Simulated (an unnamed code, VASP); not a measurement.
## Te3WCl2 in VASP and in the unnamed code

```xyz
6
Lattice="5.1001 0.0000 0.0000 0.0000 5.1001 0.0000 0.0000 0.0000 7.6406" Properties=species:S:1:pos:R:3 pbc="T T T"
Te    2.5501    0.0000    3.8203
Te    0.0000    2.5501    3.8203
Te    2.5501    2.5501    3.8203
W     0.0000    0.0000    3.8203
Cl    0.0000    0.0000    5.6177
Cl    0.0000    0.0000    2.0229
```

Alike in both runs: task single point; functional PBE; k mesh 4 × 4 × 2; occupations gaussian, width 0.1 eV; no spin polarisation.

```csv
,VASP,unnamed code
version,VASP 6.6.1,unnamed code
potentials or method,"VASP PAW PBE potentials, release 64 (Te, W_sv, Cl)","scalar-relativistic, plane waves, PAW"
plane-wave cutoff (eV),520,420
valence electrons in the cell,46,76
```

|  | VASP | unnamed code | unnamed code less VASP |
| --- | --- | --- | --- |
| gap on the k mesh at the Fermi level (eV) | none | none | - |
| rms of the force components (eV/Å) | 8.532 | 8.724 | +0.1917 |

Atom by atom the forces differ by 0.192 eV/Å (rms over components). A gap of «none» marks a metal or a gap that the smearing closes. VASP's potentials hold 46 valence electrons a cell and the unnamed code's 76, so a difference there can come from the potentials and not from the codes.

The k mesh is coarse, so the values compare programs but aren't converged. Neither program's run includes spin-orbit coupling.

How long it took:

- unnamed code: 4.1 s of wall time on 1 thread of an Intel Xeon 6975P-C (Granite Rapids), started by `dft run input.yaml --threads 1 --pin off --max-ram 2560MiB --backend cpu --events-out ev --progress --plain --runs-dir out`.

Each time is that of a single run on a shared host, so it is rough. A run may also have computed things that aren't shown. The unnamed code was a development build.
